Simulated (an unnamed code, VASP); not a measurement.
Al3GaN4 in VASP and in the unnamed code

The input INCAR:

```
ALGO = Normal ; EDIFF = 1E-7
ENCUT = 520 ; GGA = PS
ISIF = 2 ; ISMEAR = 0
LASPH = True ; LCHARG = False
LREAL = False ; LWAVE = False
NBANDS = 31 ; NELM = 100
PREC = Accurate ; SIGMA = 0.05
```

Contents of KPOINTS:

```
k-points
0
Gamma
  6 8 4
```

POSCAR

```
Al3GaN4
1.0
    5.0434079743      0.0000000000      0.0001149899
    0.0000000000      3.3648294402      0.0000000000
   -0.0032362578      0.0000000000      5.4179919454
Al Ga N
3 1 4
Direct
    0.5002300429      0.5000000000      0.1673295662
    0.0009207031      0.5000000000      0.8348055926
    0.0010880657      0.0000000000      0.3316926346
    0.4994217128      0.0000000000      0.6662009018
    0.1111724737      0.0000000000      0.6663292504
    0.1224543244      0.5000000000      0.1671578642
    0.6251234792      0.5000000000      0.8401923549
    0.6231881982      0.0000000000      0.3262928352
```

Input for the unnamed code:

```yaml
crystal:
  lattice:
    - [5.0434079743, 0.0, 0.0001149899]
    - [0.0, 3.3648294402, 0.0]
    - [-0.0032362578, 0.0, 5.4179919454]
  atoms:
    - { symbol: Al, position: [0.5002300429, 0.5, 0.1673295662] }
    - { symbol: Al, position: [0.0009207031, 0.5, 0.8348055926] }
    - { symbol: Al, position: [0.0010880657, 0.0, 0.3316926346] }
    - { symbol: Ga, position: [0.4994217128, 0.0, 0.6662009018] }
    - { symbol: "N", position: [0.1111724737, 0.0, 0.6663292504] }
    - { symbol: "N", position: [0.1224543244, 0.5, 0.1671578642] }
    - { symbol: "N", position: [0.6251234792, 0.5, 0.8401923549] }
    - { symbol: "N", position: [0.6231881982, 0.0, 0.3262928352] }
basis:
  ecutwfc: 420
kpoints:
  mp_grid: { grid: [6, 8, 4] }
hamiltonian:
  xc: pbesol
scf:
  occupations: { method: gaussian, width: 0.05 }
output:
  forces: true
  stress: true
  eigenvalues: true
```

Change from the starting cell: strain +0.0750 x Voigt [0, 1, 0, 0, 0, 0], atoms carried along.

Alike in both runs: task single point; functional PBEsol; k mesh 6 × 8 × 4; occupations gaussian, width 0.05 eV; no spin polarisation.

|  | VASP | unnamed code |
| --- | --- | --- |
| version | VASP 6.6.1 | unnamed code |
| potentials or method | VASP PAW PBE potentials, release 64 (Al, Ga_d, N) | scalar-relativistic, plane waves, PAW |
| plane-wave cutoff (eV) | 520 | 420 |
| valence electrons in the cell | 42 | 42 |

```tsv
	VASP	unnamed code	unnamed code less VASP
gap on the k mesh at the Fermi level (eV)	2.80	2.78	-0.012
least direct gap on the mesh (eV)	2.80	2.78	-0.012
pressure (GPa)	-11.8	-11.7	+0.10
traceless stress, the component that is largest in VASP (GPa)	-13.61	-13.50	+0.109
rms of the force components (eV/Å)	0.312	0.309	-0.0030
```

VASP's potentials were made for PBE, not for PBEsol. Atom by atom the forces differ by 0.005 eV/Å (rms over components). The functional is the same, so the differences come from potentials, cutoffs and numerics.

Time and hardware:

|  | VASP | unnamed code |
| --- | --- | --- |
| wall time | not given | 8.9 s |
| run on | 1 core | 2 threads |
| processor | Intel Xeon 6975P-C (Granite Rapids) | AMD EPYC 7R43 (Zen 3) |
| launch command | `mpirun -np 1 vasp_std > vasp.out` | `dft run input.yaml --threads 2 --pin off --max-ram 5120MiB --backend cpu --events-out ev --progress --plain --runs-dir out` |

Each run was timed once on a shared host, so it is rough. A run may also have computed things that aren't shown. The unnamed code was a development build.
